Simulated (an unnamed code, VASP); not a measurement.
One calculation of InSe, two programs

The input INCAR:

```
ALGO = Normal
EDIFF = 1E-6
ENCUT = 520
GGA = PS
ISIF = 2
ISMEAR = 0
LASPH = True
LCHARG = False
LREAL = False
LWAVE = False
NBANDS = 27
NELM = 80
PREC = Accurate
SIGMA = 0.01
```

File KPOINTS:

```
k-points
0
Gamma
  6 6 6
```

The input POSCAR:

```
InSe
1.0
    5.8679031300     -2.0550000000      0.0000000000
    5.8679031300      2.0550000000      0.0000000000
   -1.5994149700      0.0000000000      4.3236525900
In Se
2 2
Direct
    0.8840000000      0.8840000000      0.0050000000
    0.1160000000      0.1160000000      0.9950000000
    0.6600000000      0.6600000000      0.6420000000
    0.3400000000      0.3400000000      0.3580000000
```

Input for the unnamed code:

```yaml
crystal:
  lattice:
    - [5.86790313, -2.055, 0.0]
    - [5.86790313, 2.055, 0.0]
    - [-1.59941497, 0.0, 4.32365259]
  atoms:
    - { symbol: In, position: [0.884, 0.884, 0.005] }
    - { symbol: In, position: [0.116, 0.116, 0.9950000000000001] }
    - { symbol: Se, position: [0.66, 0.6600000000000001, 0.642] }
    - { symbol: Se, position: [0.34, 0.34, 0.358] }
basis:
  ecutwfc: 476.19925930478996
kpoints:
  mp_grid:
    grid: [6, 6, 6]
    shift: [0.0, 0.0, 0.0]
  band_path:
    path:
      - [-0.71514, -0.28486, 0.0]
      - [-0.5, -0.5, 0.0]
      - [0.0, 0.0, 0.0]
      - [-0.5, -0.5, 0.5]
      - [-0.74593, -0.25407, 0.5]
    npoints: 10
hamiltonian:
  xc: pbesol
scf:
  n_extra_bands: 8
  convergence:
    dr2_threshold: 1.0e-10
  occupations:
    method: fixed
output:
  write_density: true
  write_potential: true
  volumetric_format: npy
  elf: true
```

Alike in both runs: task single point; functional PBEsol; k mesh 6 × 6 × 6; no spin polarisation.

```csv
,VASP,unnamed code
version,VASP 6.6.1,unnamed code
potentials or method,"VASP PAW PBE potentials, release 64 (In_d, Se), cutoff 520 eV","plane waves, PAW"
occupations,"gaussian, width 0.01 eV",fixed
valence electrons in the cell,38,58
```

|  | VASP | unnamed code | unnamed code less VASP |
| --- | --- | --- | --- |
| gap on the k mesh at the Fermi level (eV) | 1.05 | 1.05 | +0.003 |

VASP's potentials were made for PBE, not for PBEsol. VASP's potentials hold 38 valence electrons a cell and the unnamed code's 58, so a difference there can come from the potentials and not from the codes.
